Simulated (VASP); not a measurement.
A run of VASP 6.6.1 is set up as follows.

File INCAR:

```
SYSTEM = Al2Cu3
PREC = Accurate
ENCUT = 520
EDIFF = 1E-7
ISMEAR = 0
SIGMA = 0.2
LREAL = .FALSE.
LASPH = .TRUE.
NELM = 100
ALGO = Fast
ISIF = 2
LWAVE = .FALSE.
LCHARG = .TRUE.
GGA = PE
LELF = .TRUE.
LVHAR = .TRUE.
NBANDS = 50
```

File KPOINTS:

```
regular mesh
0
G
  6 6 4
  0 0 0
```

POSCAR

```
Al2Cu3
1.0
   -2.0839598131      3.6095242773     -0.0000000139
    2.0839598131     -1.2031747758     -4.3319788954
   -6.2518794394     -3.6095242773      0.0000000139
Al Cu
4 6
Direct
    0.6545060000      0.3090120000      0.5515020000
    0.1545060000      0.3090120000      0.0515020000
    0.8454940000      0.6909880000      0.9484980000
    0.3454940000      0.6909880000      0.4484980000
    0.5478340000      0.0956680000      0.8492780000
    0.0478340000      0.0956680000      0.3492780000
    0.9521660000      0.9043320000      0.6507220000
    0.4521660000      0.9043320000      0.1507220000
    0.2500000000      0.5000000000      0.7500000000
    0.7500000000      0.5000000000      0.2500000000
```

Potentials or basis: VASP PAW PBE potentials, release 64 (Al, Cu).

Run with:

```console
$ cat potpaw_PBE.64/Al/POTCAR potpaw_PBE.64/Cu/POTCAR > POTCAR
$ mpirun -np 1 vasp_std > vasp.out
```

**Question.** Estimate the band gap on the k mesh.

**Answer.** Zero (bands 39 and 40 overlap by 2.58 eV).

**Question.** Predict the pressure.

**Answer.** 0.2 GPa.

**Question.** Predict the largest force.

**Answer.** 0.013 eV/Å.

Stress tensor (GPa, compression positive):
```
0.43 0.25 0.07
0.25 0.14 0.04
0.07 0.04 0.06
```

Timing: the PBE single point behind this (10 atoms in its input) took 9.4 min of wall time on one MPI rank of Intel Xeon Platinum 8488C (Sapphire Rapids). The host was shared with other jobs, which can slow a run.
